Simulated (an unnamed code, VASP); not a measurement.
**AsC3N3 in VASP and in the unnamed code**

INCAR

```
SYSTEM = AsC3N3
PREC     = Accurate       ! precision mode
ENCUT    = 520            ! plane-wave cutoff, eV
EDIFF    = 1E-6           ! SCF threshold, eV
ISMEAR   = -1             ! smearing method
SIGMA    = 0.02           ! smearing width, eV
LREAL    = .FALSE.        ! projectors in reciprocal space
LASPH    = .TRUE.         ! aspherical terms in the spheres
NELM     = 100            ! most SCF steps
ALGO     = Normal         ! electronic algorithm
ISIF     = 2              ! what is computed and relaxed
LWAVE    = .FALSE.        ! write WAVECAR
LCHARG   = .FALSE.        ! write CHGCAR
GGA      = PE             ! functional
IBRION   = 2              ! ionic algorithm
NSW      = 80             ! ionic steps
EDIFFG   = -0.02          ! ionic threshold
```

Contents of KPOINTS:

```
regular mesh
0
G
  5 5 4
  0 0 0
```

Contents of POSCAR:

```
AsC3N3
1.0
    4.5328977926     -3.4033726626      0.0000000000
    4.5328977926      3.4033726626      0.0000000000
   -1.7091540214      0.0000000000      8.6318606383
As C N
2 6 6
Direct
    0.2951293755      0.2949045224      0.2621687797
    0.7050954776      0.7048706245      0.7378312203
    0.0059121565      0.4318030148      0.3724010734
    0.5681969852      0.9940878435      0.6275989266
    0.2375465944      0.9682105663      0.2490241906
    0.0317894337      0.7624534056      0.7509758094
    0.0866035516      0.3506592043      0.0671012870
    0.6493407957      0.9133964484      0.9328987130
    0.9758287210      0.4006596597      0.9508328635
    0.5993403403      0.0241712790      0.0491671365
    0.2242096248      0.7703131485      0.2486315767
    0.2296868515      0.7757903752      0.7513684233
    0.8496611630      0.5223410708      0.4479787309
    0.4776589292      0.1503388370      0.5520212691
```

Input for the unnamed code:

```yaml
crystal:
  lattice:
    - [4.5328977926, -3.4033726626, 0.0]
    - [4.5328977926, 3.4033726626, 0.0]
    - [-1.7091540214, 0.0, 8.6318606383]
  atoms:
    - { symbol: As, position: [0.2951293755, 0.2949045224, 0.2621687797] }
    - { symbol: As, position: [0.7050954776, 0.7048706245, 0.7378312203] }
    - { symbol: C, position: [0.0059121565, 0.4318030148, 0.3724010734] }
    - { symbol: C, position: [0.5681969852, 0.9940878435, 0.6275989266] }
    - { symbol: C, position: [0.2375465944, 0.9682105663, 0.2490241906] }
    - { symbol: C, position: [0.0317894337, 0.7624534056, 0.7509758094] }
    - { symbol: C, position: [0.0866035516, 0.3506592043, 0.067101287] }
    - { symbol: C, position: [0.6493407957, 0.9133964484, 0.932898713] }
    - { symbol: "N", position: [0.975828721, 0.4006596597, 0.9508328635] }
    - { symbol: "N", position: [0.5993403403, 0.024171279, 0.0491671365] }
    - { symbol: "N", position: [0.2242096248, 0.7703131485, 0.2486315767] }
    - { symbol: "N", position: [0.2296868515, 0.7757903752, 0.7513684233] }
    - { symbol: "N", position: [0.849661163, 0.5223410708, 0.4479787309] }
    - { symbol: "N", position: [0.4776589292, 0.150338837, 0.5520212691] }
kpoints:
  mp_grid: { grid: [5, 5, 4] }
scf:
  occupations: { method: fermi_dirac, width: 0.02 }
hamiltonian:
  xc: pbe
  pseudopotentials: { kind: paw }
output:
  forces: true
  stress: true
  populations: true
  efg:
    quadrupole_moments_barn: { As: 0.311, "N": 0.02044 }
    contact_densities: true
relax:
  f_tol: 0.02
  max_steps: 60
```

Change from the starting cell: volume scaled by 0.96, ions relaxed.

Alike in both runs: task relaxation of the atoms; functional PBE; k mesh 5 × 5 × 4; occupations fermi-dirac, width 0.02 eV; no spin polarisation.

```csv
,VASP,unnamed code
version,VASP 6.6.1,unnamed code
potentials or method,"VASP PAW PBE potentials, release 64 (As, C, N)","plane-wave PAW, scalar-relativistic"
plane-wave cutoff (eV),520,420
valence electrons in the cell,64,84
```

|  | VASP | unnamed code | unnamed code less VASP |
| --- | --- | --- | --- |
| gap on the k mesh at the Fermi level, each at its own relaxed structure (eV) | 4.49 | 4.55 | +0.060 |

VASP's potentials hold 64 valence electrons a cell and the unnamed code's 84, so a difference there can come from the potentials and not from the codes. The unnamed code's warnings: stress scf threshold loose.

Noted on VASP's run: the standard files for N, O and F lose accuracy on very short bonds.

Time and hardware:

- unnamed code: 168 s of wall time on 1 thread (processor not recorded), started by `dft run input.yaml --threads 1 --pin off --max-ram 3072MiB --backend cpu --events-out ev --progress --plain --runs-dir out`.

Each time is that of a single run on a shared host, so it is rough. The unnamed code's time covers its whole relaxation, of 5 steps. The unnamed code was a development build.
